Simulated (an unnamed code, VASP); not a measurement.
## In2C in VASP and in the unnamed code

```xyz
6
Lattice="-3.5984 0.0113 -0.1045 -0.1469 0.0060 -5.0508 0.0195 -6.3285 0.0074" Properties=species:S:1:pos:R:3 pbc="T T T"
In   -3.6804   -4.2154   -1.4688
In   -1.9164   -1.0672   -1.1919
In   -1.8965   -5.1698   -3.7473
In   -3.6806   -2.0783   -3.9400
C    -0.0054   -0.1119   -0.0501
C    -1.8071   -3.1211   -5.1015
```

Change from the starting cell: cell x2, atoms moved at random (sigma 0.1 Å) and cell strained at random (1.5 %), then relaxed without symmetry.

Alike in both runs: task relaxation of cell and atoms; functional PBE; k mesh 6 × 4 × 4; occupations gaussian, width 0.2 eV; no spin polarisation.

```csv
,VASP,unnamed code
version,VASP 6.6.1,unnamed code
potentials or method,"VASP PAW PBE potentials, release 64 (In_d, C), cutoff 600 eV","scalar-relativistic, plane waves, PAW"
valence electrons in the cell,60,60
```

|  | VASP | unnamed code | unnamed code less VASP |
| --- | --- | --- | --- |
| gap on the k mesh at the Fermi level, each at its own relaxed structure (eV) | none | none | - |
| relaxed volume (Å³/atom) | 18.33 | 18.33 | -0.001 |
| relaxed length of the cell vector where the two differ most in proportion (Å) | 6.182 | 6.178 | -0.0033 |

A gap of «none» marks a metal or a gap that the smearing closes.

How long it took:

- unnamed code: 63 s of wall time on 1 thread of an AMD EPYC 9R14 (Zen 4), started by `dft run input.yaml --threads 1 --pin off --max-ram 2560MiB --backend cpu --events-out ev --progress --plain --runs-dir out`.

Each time is that of a single run on a shared host, so it is rough. The unnamed code's time covers its whole relaxation, of 6 steps. The unnamed code was a development build.
